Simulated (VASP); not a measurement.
# SnO in VASP: further runs

The runs below take SnO through single point, with PBE+D3(BJ).

Program: VASP 6.6.1. These are calculated values, not measurements. Logs are shortened: lines on timing, memory, paths and dates and some standing lists are left out, and cuts for length are marked.

### 1 The cell of the first run

The cell holds a slab with vacuum, 8 atoms: a = 3.820 Å, b = 3.820 Å, c = 22.226 Å, α = 90.00°, β = 90.00°, γ = 90.00°.

### 2 Single point, PBE+D3(BJ) (layers slid over each other)

The input, INCAR:

```
PREC = Accurate
ENCUT = 520
EDIFF = 1E-6
ISMEAR = 0
SIGMA = 0.05
LREAL = F
LASPH = T
NELM = 60
ALGO = Normal
ISIF = 2
LWAVE = F
LCHARG = F
LDIPOL = T
IDIPOL = 3
DIPOL = 0.5 0.5 0.403
GGA = PE
IVDW = 12
NBANDS = 50
```

The input, KPOINTS:

```
regular mesh
0
Gamma
  7 7 1
```

The input, POSCAR:

```
SnO
1.0
    3.8201636883      0.0000000000      0.0000000000
    0.0000000000      3.8201636883      0.0000000000
    0.0000000000      0.0000000000     22.2260802162
Sn O
4 4
Direct
    0.7500000000      0.2500000000      0.2024648501
    0.2500000000      0.7500000000      0.3087831971
    0.3750000000      1.2500000000      0.4977503906
    0.8750000000      0.7500000000      0.6040687375
    0.2500000000      0.2500000000      0.2556240236
    0.7500000000      0.7500000000      0.2556240236
    0.8750000000      1.2500000000      0.5509095640
    0.3750000000      0.7500000000      0.5509095640
```

Potentials or basis: VASP PAW PBE potentials, release 64 (Sn_d, O).

Run with:

```bash
$ cat potpaw_PBE.64/Sn_d/POTCAR potpaw_PBE.64/O/POTCAR > POTCAR
$ mpirun -np 1 vasp_std > vasp.out
```

OUTCAR:

```text
PREC = Accurate
   ENCUT = 520
   EDIFF = 1E-6
   ISMEAR = 0
   LREAL = F
   LASPH = T
   NELM = 60
   ISIF = 2
   GGA = PE
   IVDW = 12
 IVDW          = 12

 ion  position               nearest neighbor table
   1  0.750  0.250  0.202-   5 2.25   6 2.25   6 2.25   5 2.25   2 3.59   2 3.59   2 3.59   2 3.59

   2  0.250  0.750  0.309-   5 2.25   6 2.25   5 2.25   6 2.25   1 3.59   1 3.59   1 3.59   1 3.59

   3  0.375  0.250  0.498-   7 2.25   8 2.25   8 2.25   7 2.25   4 3.59   4 3.59   4 3.59   4 3.59

   4  0.875  0.750  0.604-   7 2.25   8 2.25   7 2.25   8 2.25   3 3.59   3 3.59   3 3.59   3 3.59

   5  0.250  0.250  0.256-   1 2.25   2 2.25   2 2.25   1 2.25
   6  0.750  0.750  0.256-   1 2.25   2 2.25   1 2.25   2 2.25
   7  0.875  0.250  0.551-   3 2.25   3 2.25   4 2.25   4 2.25
   8  0.375  0.750  0.551-   3 2.25   3 2.25   4 2.25   4 2.25

  LATTYP: Found a simple tetragonal cell.
 ALAT       =     3.8201636883
 C/A-ratio  =     5.8180962989

  Lattice vectors:

 A1 = (   3.8201636883,   0.0000000000,   0.0000000000)
 A2 = (   0.0000000000,   3.8201636883,   0.0000000000)
 A3 = (   0.0000000000,   0.0000000000,  22.2260802162)

Analysis of symmetry for initial positions (statically):
=====================================================================
 Subroutine PRICEL returns:
 Original cell was already a primitive cell.

 Routine SETGRP: Setting up the symmetry group for a
 simple tetragonal supercell.

 Subroutine GETGRP returns: Found  4 space group operations
 (whereof  1 operations were pure point group operations)
 out of a pool of 16 trial point group operations.

The static configuration has the point symmetry C_1 .
 The point group associated with its full space group is C_2h.

Analysis of symmetry for dynamics (positions and initial velocities):
=====================================================================
 Subroutine PRICEL returns:
 Original cell was already a primitive cell.

 Routine SETGRP: Setting up the symmetry group for a
 simple tetragonal supercell.

 Subroutine GETGRP returns: Found  4 space group operations
 (whereof  1 operations were pure point group operations)
 out of a pool of 16 trial point group operations.

The dynamic configuration has the point symmetry C_1 .
 The point group associated with its full space group is C_2h.

 Subroutine INISYM returns: Found  4 space group operations
 (whereof  1 operations are pure point group operations),
 and found     1 'primitive' translations

----------------------------------------------------------------------------------------

                                     Primitive cell

  volume of cell :     324.3596

  direct lattice vectors                    reciprocal lattice vectors
     3.820163688  0.000000000  0.000000000     0.261768888  0.000000000  0.000000000
     0.000000000  3.820163688  0.000000000     0.000000000  0.261768888  0.000000000
     0.000000000  0.000000000 22.226080216     0.000000000  0.000000000  0.044992189

  length of vectors
     3.820163688  3.820163688 22.226080216     0.261768888  0.261768888  0.044992189

  position of ions in fractional coordinates (direct lattice)
     0.750000000  0.250000000  0.202464850
     0.250000000  0.750000000  0.308783197
     0.375000000  0.250000000  0.497750391
     0.875000000  0.750000000  0.604068738
     0.250000000  0.250000000  0.255624024
     0.750000000  0.750000000  0.255624024
     0.875000000  0.250000000  0.550909564
     0.375000000  0.750000000  0.550909564

  ion indices of the primitive-cell ions
   primitive index   ion index
                 1           1
                 2           2
                 3           3
                 4           4
                 5           5
                 6           6
                 7           7
                 8           8

----------------------------------------------------------------------------------------

 KPOINTS: regular mesh

Automatic generation of k-mesh.
 Grid dimensions read from file:
 generate k-points for:    7    7    1

 Generating k-lattice:

  Cartesian coordinates                     Fractional coordinates (reciprocal lattice)
     0.037395555  0.000000000  0.000000000     0.142857143  0.000000000  0.000000000
     0.000000000  0.037395555  0.000000000     0.000000000  0.142857143  0.000000000
     0.000000000  0.000000000  0.044992189     0.000000000  0.000000000  1.000000000

  Length of vectors
     0.037395555  0.037395555  0.044992189

  Shift w.r.t. Gamma in fractional coordinates (k-lattice)
     0.000000000  0.000000000  0.000000000

 Subroutine IBZKPT returns following result:
 ===========================================

 Found     16 irreducible k-points:

 Following reciprocal coordinates:
            Coordinates               Weight
  0.000000  0.000000  0.000000      1.000000
  0.142857  0.000000  0.000000      2.000000
  0.000000  0.142857  0.000000      2.000000
  0.285714  0.000000  0.000000      2.000000
  0.000000  0.285714  0.000000      2.000000
  0.428571  0.000000  0.000000      2.000000
[... 8 lines left out ...]
 -0.285714  0.428571  0.000000      4.000000
  0.428571  0.428571  0.000000      4.000000
   k-points           NKPTS =     16   k-points in BZ     NKDIM =     16   number of bands    NBANDS=     50
   number of dos      NEDOS =    301   number of ions     NIONS =      8
   total plane-waves  NPLWV = 131712
   dimension x,y,z NGX =    28 NGY =   28 NGZ =  168
   dimension x,y,z NGXF=    56 NGYF=   56 NGZF=  336
   ions per type =               4   4
   NGX,Y,Z   is equivalent  to a cutoff of  12.19, 12.19, 12.57 a.u.
   NGXF,Y,Z  is equivalent  to a cutoff of  24.37, 24.37, 25.13 a.u.
 SYSTEM =  unknown system
   PREC   = accura    normal or accurate (medium, high low for compatibility)
   ISTART =      0    job   : 0-new  1-cont  2-samecut
   ICHARG =      2    charge: 1-file 2-atom 10-const
   ISPIN  =      1    spin polarized calculation?
   LNONCOLLINEAR =      F non collinear calculations
   LSORBIT =      F    spin-orbit coupling
   LASPH  =      T    aspherical Exc in radial PAW
   ENCUT  =  520.0 eV  38.22 Ry    6.18 a.u.   7.10  7.10 41.33*2*pi/ulx,y,z
   NELM   =     60;   NELMIN=  2; NELMDL= -5     # of ELM steps
   EDIFF  = 0.1E-05   stopping-criterion for ELM
   LREAL  =      F    real-space projection
   EDIFFG = 0.1E-04   stopping-criterion for IOM
   NSW    =      0    number of steps for IOM
   IBRION =     -1    ionic relax: 0-MD 1-quasi-New 2-CG
   NFREE  =      0    steps in history (QN), initial steepest desc. (CG)
   ISIF   =      2    stress and relaxation
   ISYM   =      2    0-nonsym 1-usesym 2-fastsym
   POTIM  = 0.5000    time-step for ionic-motion
   TEBEG  =    0.0;   TEEND  =   0.0 temperature during run
   PSTRESS=    0.0 pullay stress
   NELECT =      80.0000    total number of electrons
   NUPDOWN=      -1.0000    fix difference up-down
   EMIN   =  10.00;   EMAX   =-10.00  energy-range for DOS
   EFERMI =   0.00;   METHOD = LEGACY
   ISMEAR =     0;   SIGMA  =   0.05  broadening in eV -4-tet -1-fermi 0-gaus
   EFERMI_NEDOS =   21; number of points for ismear=-14 and -15
   IALGO  =     38    algorithm
   IMIX   =      4    mixing-type and parameters
     AMIX     =   0.40;   BMIX     =  1.00
     AMIX_MAG =   1.60;   BMIX_MAG =  1.00
  volume/ion in A,a.u.               =      40.54       273.61
  Fermi-wavevector in a.u.,A,eV,Ry     =   1.026666  1.940118 14.341129  1.054043
  Thomas-Fermi vector in A             =   2.160571
   LORBIT       =      0    0 simple, 1 ext, 2 COOP (PROOUT), +10 PAW based schemes
   GGA     = PE    functional components
   LHFCALC =     F    Hartree Fock is set to
   AEXX    =    0.0000 exact exchange contribution
   IVDW    =    12    specifies the selected vdW correction
   LEPSILON=     F    determine dielectric tensor
   LRPA    =     F    only Hartree local field effects (RPA)
 non-spin polarized calculation
 Gauss-broadening in eV      SIGMA  =   0.05
  energy-cutoff  :      520.00
  volume of cell :      324.36
 maximum number of plane-waves:      8769
   NGX = 15   NGY = 15   NGZ = 83

 dipolmoment           0.000000      0.000000      0.000037 electrons x Angstroem

 number of electron      79.9999970 magnetization

 dipolmoment           0.000000      0.000000     -0.000003 electrons x Angstroem

 Free energy of the ion-electron system (eV)
  ---------------------------------------------------
  ext. energy  EPLUGINS =         0.00000000
  ---------------------------------------------------
  free energy    TOTEN  =       -45.17644231 eV

  energy without entropy =      -45.17644231  energy(sigma->0) =      -45.17644231

 E-fermi :   0.0591     XC(G=0):  -5.3220

 val. band max:       -0.2126917455   @ k =   0.1429   0.0000   0.0000
 cond. band min:       2.3066393654   @ k =   0.4286   0.0000   0.0000
 fundamental gap:      2.5193311109
 Fermi energy:         0.0591377863

 k-point     1 :       0.0000    0.0000    0.0000
  band No.  band energies     occupation
      1     -21.0557      2.00000
      2     -21.0557      2.00000
      3     -20.6951      2.00000
      4     -20.6951      2.00000
      5     -20.6574      2.00000
      6     -20.6572      2.00000
[... 42 lines left out ...]
     49       5.2026      0.00000
     50       5.2357      0.00000

 k-point     2 :       0.1429    0.0000    0.0000
  band No.  band energies     occupation
      1     -21.0468      2.00000
      2     -21.0467      2.00000
      3     -20.6957      2.00000
      4     -20.6957      2.00000
      5     -20.6590      2.00000
      6     -20.6585      2.00000
[... 734 lines left out ...]
 k-point    16 :       0.4286    0.4286    0.0000
  band No.  band energies     occupation
      1     -20.9965      2.00000
      2     -20.9963      2.00000
      3     -20.9825      2.00000
      4     -20.9823      2.00000
      5     -20.6621      2.00000
      6     -20.6620      2.00000
[... 42 lines left out ...]
     49       6.1976      0.00000
     50       6.4187      0.00000

------------------------ aborting loop because EDIFF is reached ----------------------------------------

 vacuum level on the upper side and lower side of the slab       (xc-potential included)        -0.161        -0.158

 Edisp (eV)   -1.23824

 E8    (eV) :    -0.5476

  FORCE on cell =-STRESS in cart. coord.  units (eV):
  Direction    XX          YY          ZZ          XY          YZ          ZX
  --------------------------------------------------------------------------------------
  -------------------------------------------------------------------------------------
  Total       0.16002     0.22355    -0.16175     0.00000     0.00000     0.09250
  in kB       0.79042     1.10421    -0.79898     0.00000     0.00000     0.45688
  external pressure =        0.37 kB  Pullay stress =        0.00 kB

 VOLUME and BASIS-vectors are now :
 -----------------------------------------------------------------------------
  energy-cutoff  :      520.00
  volume of cell :      324.36
      direct lattice vectors                 reciprocal lattice vectors
     3.820163688  0.000000000  0.000000000     0.261768888  0.000000000  0.000000000
     0.000000000  3.820163688  0.000000000     0.000000000  0.261768888  0.000000000
     0.000000000  0.000000000 22.226080216     0.000000000  0.000000000  0.044992189

 POSITION                                       TOTAL-FORCE (eV/Angst)
 -----------------------------------------------------------------------------------
      2.86512      0.95504      4.50000        -0.001787      0.000000     -0.081262
      0.95504      2.86512      6.86304        -0.006678      0.000000      0.148062
      1.43256      0.95504     11.06304         0.006678      0.000000     -0.148062
      3.34264      2.86512     13.42608         0.001787      0.000000      0.081262
      0.95504      0.95504      5.68152         0.003744     -0.000000      0.008170
      2.86512      2.86512      5.68152        -0.010999      0.000000      0.008794
      3.34264      0.95504     12.24456         0.010999      0.000000     -0.008794
      1.43256      2.86512     12.24456        -0.003744      0.000000     -0.008170
 -----------------------------------------------------------------------------------
    total drift:                                0.000000      0.000000     -0.000156

  FREE ENERGIE OF THE ION-ELECTRON SYSTEM (eV)
  ---------------------------------------------------
  free  energy   TOTEN  =       -46.4146872175 eV

  energy  without entropy=      -46.4146872175  energy(sigma->0) =      -46.41468722

 vacuum level on the upper side and lower side of the slab         4.786         4.790
```

It took 4.9 min on 1 thread of Intel Xeon Platinum 8488C (Sapphire Rapids), shared host; peak memory 0.44 GiB.

What came out:

```
Free energy                : -46.4147 eV
Largest force              : 0.148 eV/Å
Band gap on the k mesh     : 2.52 eV (least direct gap 2.57 eV)
Dispersion energy per atom : -0.155 eV
```

Forces in eV/Å, atoms in the order of the input:
```
Sn  -0.002  0.000 -0.081
Sn  -0.007  0.000  0.148
Sn   0.007  0.000 -0.148
Sn   0.002  0.000  0.081
O    0.004  0.000  0.008
O   -0.011  0.000  0.009
O    0.011  0.000 -0.009
O   -0.004  0.000 -0.008
```

Levels at points of the mesh, in eV from the valence-band top:
| k point | band 38 | band 39 | band 40 | band 41 | band 42 | band 43 |
| --- | --- | --- | --- | --- | --- | --- |
| (0.00, 0.00, 0.00) | -1.93 | -0.58 | -0.03 | 2.55 | 2.88 | 2.88 |

Caveat: the cell differs from its parent crystal (layers slid over each other); spin-orbit coupling is left out, which moves the levels of the heavy elements.

### 3 Single point, PBE+D3(BJ) (layers slid over each other)

The input, INCAR:

```
SYSTEM = SnO
ALGO = Normal
DIPOL = 0.5 0.5 0.403
EDIFF = 1E-6
ENCUT = 520
GGA = PE
IDIPOL = 3
ISIF = 2
ISMEAR = 0
IVDW = 12
LASPH = .True.
LCHARG = .False.
LDIPOL = .True.
LREAL = .False.
LWAVE = .False.
NBANDS = 50
NELM = 80
PREC = Accurate
SIGMA = 0.05
```

The input, KPOINTS:

```
k-points
0
Gamma
  7 7 1
  0 0 0
```

The input, POSCAR:

```
SnO
1.0
    3.8201636883      0.0000000000      0.0000000000
    0.0000000000      3.8201636883      0.0000000000
    0.0000000000      0.0000000000     22.2260802162
Sn O
4 4
Direct
    0.7500000000      0.2500000000      0.2024648501
    0.2500000000      0.7500000000      0.3087831971
    0.6250000000      1.2500000000      0.4977503906
    1.1250000000      0.7500000000      0.6040687375
    0.2500000000      0.2500000000      0.2556240236
    0.7500000000      0.7500000000      0.2556240236
    1.1250000000      1.2500000000      0.5509095640
    0.6250000000      0.7500000000      0.5509095640
```

Potentials or basis: VASP PAW PBE potentials, release 64 (Sn_d, O).

Run with:

```bash
$ cat potpaw_PBE.64/Sn_d/POTCAR potpaw_PBE.64/O/POTCAR > POTCAR
$ mpirun -np 1 vasp_std > vasp.out
```

OUTCAR:

```text
SYSTEM = SnO
   EDIFF = 1E-6
   ENCUT = 520
   GGA = PE
   ISIF = 2
   ISMEAR = 0
   IVDW = 12
   LASPH = .True.
   LREAL = .False.
   NELM = 80
   PREC = Accurate
 IVDW          = 12

 ion  position               nearest neighbor table
   1  0.750  0.250  0.202-   5 2.25   6 2.25   6 2.25   5 2.25   2 3.59   2 3.59   2 3.59   2 3.59

   2  0.250  0.750  0.309-   5 2.25   6 2.25   5 2.25   6 2.25   1 3.59   1 3.59   1 3.59   1 3.59

   3  0.625  0.250  0.498-   7 2.25   8 2.25   8 2.25   7 2.25   4 3.59   4 3.59   4 3.59   4 3.59

   4  0.125  0.750  0.604-   7 2.25   8 2.25   7 2.25   8 2.25   3 3.59   3 3.59   3 3.59   3 3.59

[... 1066 lines left out ...]
  in kB       0.58702     0.63344    -1.81778     0.00000     0.00000     0.42350
  external pressure =       -0.20 kB  Pullay stress =        0.00 kB

 VOLUME and BASIS-vectors are now :
 -----------------------------------------------------------------------------
  energy-cutoff  :      520.00
  volume of cell :      324.36
      direct lattice vectors                 reciprocal lattice vectors
     3.820163688  0.000000000  0.000000000     0.261768888  0.000000000  0.000000000
     0.000000000  3.820163688  0.000000000     0.000000000  0.261768888  0.000000000
     0.000000000  0.000000000 22.226080216     0.000000000  0.000000000  0.044992189

 POSITION                                       TOTAL-FORCE (eV/Angst)
 -----------------------------------------------------------------------------------
      2.86512      0.95504      4.50000        -0.001777      0.000000     -0.079010
      0.95504      2.86512      6.86304        -0.006122     -0.000000      0.181709
      2.38760      0.95504     11.06304         0.006122     -0.000000     -0.181709
      0.47752      2.86512     13.42608         0.001777     -0.000000      0.079010
      0.95504      0.95504      5.68152         0.003491      0.000000      0.011750
      2.86512      2.86512      5.68152        -0.010242     -0.000000      0.011861
      0.47752      0.95504     12.24456         0.010242     -0.000000     -0.011861
      2.38760      2.86512     12.24456        -0.003491     -0.000000     -0.011750
 -----------------------------------------------------------------------------------
    total drift:                                0.000000      0.000000     -0.000139

  FREE ENERGIE OF THE ION-ELECTRON SYSTEM (eV)
  ---------------------------------------------------
  free  energy   TOTEN  =       -46.4332564602 eV

  energy  without entropy=      -46.4332564602  energy(sigma->0) =      -46.43325646

 vacuum level on the upper side and lower side of the slab         4.792         4.797
```

OSZICAR:

```text
N       E                     dE             d eps       ncg     rms          rms(c)
DAV:   1     0.950881644490E+03    0.95088E+03   -0.38160E+04  1696   0.180E+03
DAV:   2     0.141359235417E+03   -0.80952E+03   -0.78322E+03  1768   0.491E+02
DAV:   3    -0.383915182315E+02   -0.17975E+03   -0.17296E+03  2004   0.221E+02
[... 15 lines left out ...]
DAV:  19    -0.451938916064E+02   -0.37762E-04   -0.10914E-05  2088   0.302E-02    0.569E-03
DAV:  20    -0.451939014645E+02   -0.98581E-05   -0.14843E-06  1236   0.163E-02    0.215E-03
DAV:  21    -0.451939055887E+02   -0.41242E-05   -0.91577E-07  1162   0.519E-03    0.949E-04
DAV:  22    -0.451939066290E+02   -0.10403E-05   -0.27252E-07  1142   0.340E-03    0.264E-04
DAV:  23    -0.451939067575E+02   -0.12852E-06   -0.13234E-07  1096   0.238E-03
   1 F= -.46433256E+02 E0= -.46433256E+02  d E =-.233057E-16
```

stdout:

```text
POSCAR found type information on POSCAR SnO
 POSCAR found :  2 types and       8 ions
 scaLAPACK will be used
 LDA part: xc-table for (Slater+PW92), standard interpolation
 POSCAR, INCAR and KPOINTS ok, starting setup
 FFT: planning ... GRIDC
 FFT: planning ... GRID_SOFT
 FFT: planning ... GRID
 WAVECAR not read
 entering main loop
```

Wall time 5 min (1 thread of Intel Xeon Platinum 8488C (Sapphire Rapids), shared host); peak memory 0.43 GiB.

What came out:

| Property | Result |
| --- | --- |
| Free energy | -46.4333 eV |
| Largest force | 0.182 eV/Å |
| Band gap on the k mesh | 2.57 eV (least direct gap 2.59 eV) |
| Dispersion energy per atom | -0.155 eV |

Forces on the atoms (eV/Å):
```
Sn  -0.002  0.000 -0.079
Sn  -0.006  0.000  0.182
Sn   0.006  0.000 -0.182
Sn   0.002  0.000  0.079
O    0.003  0.000  0.012
O   -0.010  0.000  0.012
O    0.010  0.000 -0.012
O   -0.003  0.000 -0.012
```

Levels at points of the mesh, in eV from the valence-band top:
```csv
k point,band 38,band 39,band 40,band 41,band 42,band 43
"(0.00, 0.00, 0.00)",-1.92,-0.54,-0.02,2.57,2.90,2.90
```

Caveat: the cell differs from its parent crystal (layers slid over each other); spin-orbit coupling is left out, which moves the levels of the heavy elements.
